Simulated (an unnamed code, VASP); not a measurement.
# CuRe2 in VASP and in the unnamed code

```
CELL_PARAMETERS angstrom
4.36800 0.00000 0.00000
-2.18400 3.78280 0.00000
0.00000 0.00000 2.66623
ATOMIC_POSITIONS crystal
Cu 0.00000 0.00000 0.00000
Re 0.33333 0.66667 0.50000
Re 0.66667 0.33333 0.50000
```

Alike in both runs: functional PBE; k mesh 6 × 6 × 6; occupations gaussian, width 0.1 eV; no spin polarisation.

The unnamed code relaxed the structure, and its values are those at the end. VASP's run is a single point on that final structure, the one shown.

|  | VASP | unnamed code |
| --- | --- | --- |
| version | VASP 6.6.1 | unnamed code |
| potentials or method | VASP PAW PBE potentials, release 64 (Cu, Re) | scalar-relativistic, plane waves, PAW |
| plane-wave cutoff (eV) | 520 | 420 |
| valence electrons in the cell | 25 | 49 |

The unnamed code gave:

```
gap on the k mesh at the Fermi level (eV) : none
pressure (GPa)                            : 0.3
```

Task: Estimate VASP's values.

Result: gap on the k mesh at the Fermi level (eV): none; pressure (GPa): -0.4.

A gap of «none» marks a metal or a gap that the smearing closes. VASP's potentials hold 25 valence electrons a cell and the unnamed code's 49, so a difference there can come from the potentials and not from the codes.

The k mesh is coarse, so the values compare programs but aren't converged. Spin-orbit coupling is off throughout.

Run times:

|  | VASP | unnamed code |
| --- | --- | --- |
| wall time | not given | 9.5 s |
| run on | 1 core | 1 thread |
| processor | Intel Xeon Platinum 8488C (Sapphire Rapids) | Intel Xeon 6975P-C (Granite Rapids) |
| launch command | `mpirun -np 1 vasp_std > vasp.out` | `dft run input.yaml --threads 1 --pin off --max-ram 2560MiB --backend cpu --events-out ev --progress --plain --runs-dir out` |

Each run was timed once on a host shared with other jobs, which can slow it. The unnamed code's time covers its whole relaxation, of 9 steps. The unnamed code was a development build. These times show the scale of the cost.
